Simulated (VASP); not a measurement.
## Si7Mo: single point with PBE

The system is Si7Mo.

```xyz
8
Lattice="2.6694 -5.4198 0.0000 2.6694 5.4198 0.0000 0.0000 0.0000 4.9244" Properties=species:S:1:pos:R:3 pbc="T T T"
Si    4.1917    1.5542    0.8893
Si    1.1470   -1.5542    0.8893
Si    1.1470    1.5542    0.8893
Si    4.1917   -1.5542    0.8893
Si    1.3347    2.7099    3.3531
Si    1.3347   -2.7099    3.3531
Si    2.6694    0.0000   -0.4868
Mo    2.6694    0.0000    2.0015
```

The cell was generated, and may not be a known phase.

```
Program                : VASP 6.6.1
Task                   : single point
Functional             : PBE
Potentials or basis    : VASP PAW PBE potentials, release 64 (Si, Mo_sv)
Cutoff                 : 500 eV
k mesh                 : 4 × 4 × 3
Occupations            : gaussian, width 0.2 eV
Spin                   : no spin polarisation
Dipole correction      : no
Further INCAR settings : ALGO = Normal; EDIFF = 1e-06; NBANDS = 31
```

```
Pressure               : 0.4 GPa
Largest force          : 0.045 eV/Å
Band gap on the k mesh : zero (bands 21 and 22 overlap by 0.51 eV)
```

Forces in eV/Å, atoms in the order of the input:
```
Si   0.012 -0.042  0.000
Si  -0.012  0.042  0.000
Si  -0.012 -0.042  0.000
Si   0.012  0.042  0.000
Si   0.000  0.000 -0.029
Si   0.000  0.000 -0.029
Si   0.000  0.000  0.014
Mo   0.000  0.000  0.045
```

Stress tensor (GPa, compression positive):
```
0.07 0.00 0.00
0.00 0.52 0.00
0.00 0.00 0.70
```

Levels at points of the mesh, in eV from the Fermi level:
| k point | band 19 | band 20 | band 21 | band 22 | band 23 | band 24 |
| --- | --- | --- | --- | --- | --- | --- |
| (0.00, 0.00, 0.00) | -1.45 | -0.82 | -0.80 | -0.23 | 0.30 | 0.48 |
| (0.50, 0.00, 0.00) | -1.45 | -0.74 | -0.61 | -0.34 | 0.29 | 1.52 |
| (0.50, 0.50, 0.00) | -1.69 | -1.51 | -0.32 | -0.19 | 0.14 | 0.27 |

Run time: 60 s on 1 thread of Intel(R) Xeon(R) Processor (Emerald Rapids) (shared host), peak memory 0.29 GiB.

Caveat: the k points lie up to 0.43 Å⁻¹ apart, too coarse for converged energies and pressures of a metal.
